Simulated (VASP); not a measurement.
# Hf2ZrTe6 (P-3m1) in VASP: relaxation of cell and atoms with PBE

Aim: the relaxation of cell and atoms of Hf2ZrTe6 with PBE.

Everything below comes from runs of VASP 6.6.1. Logs are shortened: lines on timing, memory, paths and dates and some standing lists are left out, and cuts for length are marked.

### Step 1. The cell of the first run

It takes space group P-3m1 (No. 164, trigonal). The conventional cell has a = 3.965 Å, b = 3.965 Å, c = 21.457 Å, α = 90.00°, β = 90.00°, γ = 120.00°. Zr (site symmetry -3m) has 6 Te at 2.91 Å within 3.8 Å. Hf (site symmetry 3m) has 6 Te at 2.90 Å within 3.8 Å. Te (site symmetry 3m) has 3 Zr at 2.91 Å within 3.8 Å. Within 3.8 Å of Te (site symmetry 3m) lie 3 Hf at 2.90 Å. Te (site symmetry 3m) has 3 Hf at 2.90 Å within 3.8 Å.

### Step 2. Relaxation of cell and atoms, PBE

Contents of INCAR:

```
PREC = Accurate
ENCUT = 600
EDIFF = 1E-6
ISMEAR = 0
SIGMA = 0.1
LREAL = False
LASPH = True
NELM = 60
ALGO = Normal
ISIF = 3
LWAVE = False
LCHARG = False
GGA = PE
IBRION = 2
NSW = 100
EDIFFG = -0.01
```

Contents of KPOINTS:

```
Automatic mesh
0
Gamma
  12 12 2
```

Contents of POSCAR:

```
Hf2ZrTe6
1.0
    3.9647223309      0.0000000000      0.0000000000
   -1.9823611654      3.4335502575      0.0000000000
    0.0000000000      0.0000000000     21.4566570889
Zr Hf Te
1 2 6
Direct
    0.0000000000      0.0000000000      0.0000000000
    0.0000000000      0.0000000000      0.3322472099
    0.0000000000      0.0000000000      0.6677527901
    0.3333333333      0.6666666667      0.0840546241
    0.3333333333      0.6666666667      0.4152290761
    0.3333333333      0.6666666667      0.7506203871
    0.6666666667      0.3333333333      0.2493796129
    0.6666666667      0.3333333333      0.5847709239
    0.6666666667      0.3333333333      0.9159453759
```

Potentials or basis: VASP PAW PBE potentials, release 64 (Zr_sv, Hf_pv, Te).

Launch:

```
cat potpaw_PBE.64/Zr_sv/POTCAR potpaw_PBE.64/Hf_pv/POTCAR potpaw_PBE.64/Te/POTCAR > POTCAR
mpirun -np 1 vasp_std > vasp.out
```

OUTCAR:

```text
PREC = Accurate
   ENCUT = 600
   EDIFF = 1E-6
   ISMEAR = 0
   LREAL = False
   LASPH = True
   NELM = 60
   ISIF = 3
   GGA = PE
   IBRION = 2
   NSW = 100
   EDIFFG = -0.01

 ion  position               nearest neighbor table
   1  0.000  0.000  0.000-   4 2.91   9 2.91   4 2.91   9 2.91   9 2.91   4 2.91
   2  0.000  0.000  0.332-   7 2.90   7 2.90   7 2.90   5 2.90   5 2.90   5 2.90
   3  0.000  0.000  0.668-   6 2.90   6 2.90   6 2.90   8 2.90   8 2.90   8 2.90
   4  0.333  0.667  0.084-   1 2.91   1 2.91   1 2.91
   5  0.333  0.667  0.415-   2 2.90   2 2.90   2 2.90
   6  0.333  0.667  0.751-   3 2.90   3 2.90   3 2.90
   7  0.667  0.333  0.249-   2 2.90   2 2.90   2 2.90
   8  0.667  0.333  0.585-   3 2.90   3 2.90   3 2.90
   9  0.667  0.333  0.916-   1 2.91   1 2.91   1 2.91

  LATTYP: Found a hexagonal cell.
 ALAT       =     3.9647223309
 C/A-ratio  =     5.4118940239

  Lattice vectors:

 A1 = (   3.9647223309,   0.0000000000,   0.0000000000)
 A2 = (  -1.9823611654,   3.4335502575,   0.0000000000)
 A3 = (   0.0000000000,   0.0000000000,  21.4566570889)

Analysis of symmetry for initial positions (statically):
=====================================================================
 Subroutine PRICEL returns:
 Original cell was already a primitive cell.

 Routine SETGRP: Setting up the symmetry group for a
 hexagonal supercell.

 Subroutine GETGRP returns: Found 12 space group operations
 (whereof 12 operations were pure point group operations)
 out of a pool of 24 trial point group operations.

The static configuration has the point symmetry D_3d.

Analysis of symmetry for dynamics (positions and initial velocities):
=====================================================================
 Subroutine PRICEL returns:
 Original cell was already a primitive cell.

 Routine SETGRP: Setting up the symmetry group for a
 hexagonal supercell.

 Subroutine GETGRP returns: Found 12 space group operations
 (whereof 12 operations were pure point group operations)
 out of a pool of 24 trial point group operations.

The dynamic configuration has the point symmetry D_3d.

 Subroutine INISYM returns: Found 12 space group operations
 (whereof 12 operations are pure point group operations),
 and found     1 'primitive' translations

----------------------------------------------------------------------------------------

                                     Primitive cell

  volume of cell :     292.0910

  direct lattice vectors                    reciprocal lattice vectors
     3.964722331  0.000000000  0.000000000     0.252224473  0.145621867  0.000000000
    -1.982361165  3.433550257  0.000000000     0.000000000  0.291243735  0.000000000
     0.000000000  0.000000000 21.456657089     0.000000000  0.000000000  0.046605582

  length of vectors
     3.964722331  3.964722331 21.456657089     0.291243735  0.291243735  0.046605582

  position of ions in fractional coordinates (direct lattice)
     0.000000000  0.000000000  0.000000000
     0.000000000  0.000000000  0.332247210
     0.000000000  0.000000000  0.667752790
     0.333333333  0.666666667  0.084054624
     0.333333333  0.666666667  0.415229076
     0.333333333  0.666666667  0.750620387
     0.666666667  0.333333333  0.249379613
     0.666666667  0.333333333  0.584770924
     0.666666667  0.333333333  0.915945376

  ion indices of the primitive-cell ions
   primitive index   ion index
                 1           1
                 2           2
                 3           3
                 4           4
                 5           5
                 6           6
                 7           7
                 8           8
                 9           9

----------------------------------------------------------------------------------------

 KPOINTS: Automatic mesh

Automatic generation of k-mesh.
 Grid dimensions read from file:
 generate k-points for:   12   12    2

 Generating k-lattice:

  Cartesian coordinates                     Fractional coordinates (reciprocal lattice)
     0.021018706  0.012135156  0.000000000     0.083333333 -0.000000000  0.000000000
     0.000000000  0.024270311  0.000000000     0.000000000  0.083333333  0.000000000
     0.000000000  0.000000000  0.023302791     0.000000000  0.000000000  0.500000000

  Length of vectors
     0.024270311  0.024270311  0.023302791

  Shift w.r.t. Gamma in fractional coordinates (k-lattice)
     0.000000000  0.000000000  0.000000000

 Subroutine IBZKPT returns following result:
 ===========================================

 Found     38 irreducible k-points:

 Following reciprocal coordinates:
            Coordinates               Weight
  0.000000  0.000000  0.000000      1.000000
  0.083333 -0.000000  0.000000      6.000000
  0.166667  0.000000  0.000000      6.000000
  0.250000  0.000000  0.000000      6.000000
  0.333333  0.000000  0.000000      6.000000
  0.416667 -0.000000  0.000000      6.000000
[... 16 lines left out ...]
  0.250000  0.000000  0.500000      6.000000
  0.333333  0.000000  0.500000      6.000000
 [... further k-points ...]
   k-points           NKPTS =     38   k-points in BZ     NKDIM =     38   number of bands    NBANDS=     40
   number of dos      NEDOS =    301   number of ions     NIONS =      9
   total plane-waves  NPLWV = 184320
   dimension x,y,z NGX =    32 NGY =   32 NGZ =  180
   dimension x,y,z NGXF=    64 NGYF=   64 NGZF=  360
   ions per type =               1   2   6
   NGX,Y,Z   is equivalent  to a cutoff of  13.42, 13.42, 13.95 a.u.
   NGXF,Y,Z  is equivalent  to a cutoff of  26.84, 26.84, 27.89 a.u.
 SYSTEM =  unknown system
   PREC   = accura    normal or accurate (medium, high low for compatibility)
   ISTART =      0    job   : 0-new  1-cont  2-samecut
   ICHARG =      2    charge: 1-file 2-atom 10-const
   ISPIN  =      1    spin polarized calculation?
   LNONCOLLINEAR =      F non collinear calculations
   LSORBIT =      F    spin-orbit coupling
   LASPH  =      T    aspherical Exc in radial PAW
   ENCUT  =  600.0 eV  44.10 Ry    6.64 a.u.   7.92  7.92 42.85*2*pi/ulx,y,z
   NELM   =     60;   NELMIN=  2; NELMDL= -5     # of ELM steps
   EDIFF  = 0.1E-05   stopping-criterion for ELM
   LREAL  =      F    real-space projection
   EDIFFG = -.1E-01   stopping-criterion for IOM
   NSW    =    100    number of steps for IOM
   IBRION =      2    ionic relax: 0-MD 1-quasi-New 2-CG
   NFREE  =      1    steps in history (QN), initial steepest desc. (CG)
   ISIF   =      3    stress and relaxation
   ISYM   =      2    0-nonsym 1-usesym 2-fastsym
   POTIM  = 0.5000    time-step for ionic-motion
   TEBEG  =    0.0;   TEEND  =   0.0 temperature during run
   PSTRESS=    0.0 pullay stress
   NELECT =      68.0000    total number of electrons
   NUPDOWN=      -1.0000    fix difference up-down
   EMIN   =  10.00;   EMAX   =-10.00  energy-range for DOS
   EFERMI =   0.00;   METHOD = LEGACY
   ISMEAR =     0;   SIGMA  =   0.10  broadening in eV -4-tet -1-fermi 0-gaus
   EFERMI_NEDOS =   21; number of points for ismear=-14 and -15
   IALGO  =     38    algorithm
   IMIX   =      4    mixing-type and parameters
     AMIX     =   0.40;   BMIX     =  1.00
     AMIX_MAG =   1.60;   BMIX_MAG =  1.00
  volume/ion in A,a.u.               =      32.45       219.01
  Fermi-wavevector in a.u.,A,eV,Ry     =   1.007098  1.903139 13.799659  1.014246
  Thomas-Fermi vector in A             =   2.139882
   LORBIT       =      0    0 simple, 1 ext, 2 COOP (PROOUT), +10 PAW based schemes
   GGA     = PE    functional components
   LHFCALC =     F    Hartree Fock is set to
   AEXX    =    0.0000 exact exchange contribution
   IVDW    =     0    specifies the selected vdW correction
   LEPSILON=     F    determine dielectric tensor
   LRPA    =     F    only Hartree local field effects (RPA)
 conjugate gradient relaxation of ions
 non-spin polarized calculation
 Gauss-broadening in eV      SIGMA  =   0.10
  energy-cutoff  :      600.00
  volume of cell :      292.09
 maximum number of plane-waves:      9804
 NGX is ok and might be reduce to    32

--------------------------------------- Ionic step        1  -------------------------------------------

 number of electron      67.9999998 magnetization

 Free energy of the ion-electron system (eV)
  ---------------------------------------------------
  ext. energy  EPLUGINS =         0.00000000
  ---------------------------------------------------
  free energy    TOTEN  =       -54.87034277 eV

  energy without entropy =      -54.85703194  energy(sigma->0) =      -54.86368735

------------------------ aborting loop because EDIFF is reached ----------------------------------------

  FORCE on cell =-STRESS in cart. coord.  units (eV):
  Direction    XX          YY          ZZ          XY          YZ          ZX
  --------------------------------------------------------------------------------------
  -------------------------------------------------------------------------------------
  Total        0.0739364      0.0739364     -0.1762582      0.0000000      0.0000000     -0.0000000
  in kB        0.4055558      0.4055558     -0.9668113      0.0000000      0.0000000     -0.0000000
  external PRESSURE =      -0.0518999 kB  Pullay stress =       0.0000000 kB
[... 200 lines left out ...]
  energy  without entropy=      -54.8582862168  energy(sigma->0) =      -54.86461344

--------------------------------------- Ionic step        6  -------------------------------------------

 number of electron      67.9999998 magnetization

 Free energy of the ion-electron system (eV)
  ---------------------------------------------------
  ext. energy  EPLUGINS =         0.00000000
  ---------------------------------------------------
  free energy    TOTEN  =       -54.87102380 eV

  energy without entropy =      -54.85825604  energy(sigma->0) =      -54.86463992

 E-fermi :   5.0361     XC(G=0):  -9.1456

 val. band max:        5.0165451744   @ k =   0.5000   0.0000   0.0000
 cond. band min:       5.0678363344   @ k =   0.0833  -0.0000   0.0000
 fundamental gap:      0.0512911600
 Fermi energy:         5.0361020016

 k-point     1 :       0.0000    0.0000    0.0000
  band No.  band energies     occupation
      1     -44.6001      2.00000
      2     -26.5793      2.00000
      3     -26.5793      2.00000
      4     -26.5793      2.00000
      5     -26.5793      2.00000
      6     -26.5711      2.00000
[... 1021 lines left out ...]
     39       7.0029      0.00000
     40       7.2409      0.00000

 [... further k-points ...]
[... 5 lines left out ...]
  --------------------------------------------------------------------------------------
  -------------------------------------------------------------------------------------
  Total       -0.0235888     -0.0235888     -0.0121572     -0.0000000      0.0000000      0.0000000
  in kB       -0.1292582     -0.1292582     -0.0666169     -0.0000000      0.0000000      0.0000000
  external PRESSURE =      -0.1083778 kB  Pullay stress =       0.0000000 kB
[... 24 lines left out ...]
  FREE ENERGIE OF THE ION-ELECTRON SYSTEM (eV)
  ---------------------------------------------------
  free  energy   TOTEN  =       -54.8710238003 eV

  energy  without entropy=      -54.8582560419  energy(sigma->0) =      -54.86463992

 reached required accuracy - stopping structural energy minimisation
```

Run time: 22 min. Hardware: 1 thread of Intel Xeon 6975P-C (Granite Rapids), shared host; peak memory 0.83 GiB.

What came out:

```
Free energy                           : -54.8710 eV
Relaxed volume                        : 32.49 Å³/atom
Relaxed cell                          : a = 3.970 Å, b = 3.970 Å, c = 21.421 Å, α = 90.00°, β = 90.00°, γ = 120.00°
Space group after relaxing (to 0.1 Å) : P-3m1 (No. 164)
Energy gained by relaxing             : 0.1 meV/atom
Ionic steps                           : 6
Pressure after relaxing               : 0.0 GPa
Largest force after relaxing          : 0.003 eV/Å
Band gap on the k mesh                : zero (bands 34 and 35 overlap by 0.59 eV)
```

Forces in eV/Å, atoms in the order of the input:
```
Zr   0.000  0.000  0.000
Hf   0.000  0.000 -0.003
Hf   0.000  0.000  0.003
Te   0.000  0.000  0.001
Te   0.000  0.000  0.001
Te   0.000  0.000 -0.003
Te   0.000  0.000  0.003
Te   0.000  0.000 -0.001
Te   0.000  0.000 -0.001
```

Step by step:
| step | energy change (eV) | largest force (eV/Å) | pressure (GPa) | volume (Å³) |
| --- | --- | --- | --- | --- |
| 1 | 0.0000 | 0.0420 | -0.01 | 292.09 |
| 2 | -0.0004 | 0.0245 | 0.04 | 292.05 |
| 3 | -0.0006 | 0.0221 | 0.06 | 292.02 |
| 4 | -0.0006 | 0.0212 | 0.08 | 292.01 |
| 5 | -0.0006 | 0.0171 | -0.06 | 292.73 |
| 6 | -0.0007 | 0.0034 | -0.01 | 292.39 |

Final structure:
```cif
data_structure
_symmetry_space_group_name_H-M 'P 1'
_symmetry_Int_Tables_number 1
_cell_length_a 3.9701
_cell_length_b 3.9701
_cell_length_c 21.4205
_cell_angle_alpha 90.000
_cell_angle_beta 90.000
_cell_angle_gamma 120.000
_cell_volume 292.39
loop_
_atom_site_label
_atom_site_type_symbol
_atom_site_fract_x
_atom_site_fract_y
_atom_site_fract_z
_atom_site_occupancy
Zr1 Zr 0.00000 0.00000 0.00000 1
Hf1 Hf 0.00000 0.00000 0.33227 1
Hf2 Hf 0.00000 0.00000 0.66773 1
Te1 Te 0.33333 0.66667 0.08423 1
Te2 Te 0.33333 0.66667 0.41503 1
Te3 Te 0.33333 0.66667 0.75045 1
Te4 Te 0.66667 0.33333 0.24955 1
Te5 Te 0.66667 0.33333 0.58497 1
Te6 Te 0.66667 0.33333 0.91577 1
```

Levels at points of the mesh, in eV from the Fermi level:
```
           k point  band 30  band 31  band 32  band 33  band 34  band 35  band 36  band 37  band 38  band 39
(0.00, 0.00, 0.00)     0.29     0.32     0.32     0.45     0.45     0.72     0.72     0.73     0.92     0.92
(0.50, 0.00, 0.00)    -1.61    -1.47    -1.15    -1.02    -0.83    -0.09    -0.02     0.09     2.03     2.42
(0.00, 0.00, 0.50)     0.27     0.34     0.34     0.44     0.44     0.72     0.72     0.92     0.92     0.92
(0.50, 0.00, 0.50)    -1.97    -1.30    -1.12    -1.06    -0.82    -0.14     0.04     0.07     2.03     2.41
```

Caveat: spin-orbit coupling is left out, which moves the levels of the heavy elements; this functional lacks dispersion, which binds layers or chains, so the pressure and a relaxed spacing across them are unreliable.

The gap in the log of VASP goes by the Fermi energy; the results here count the filled bands.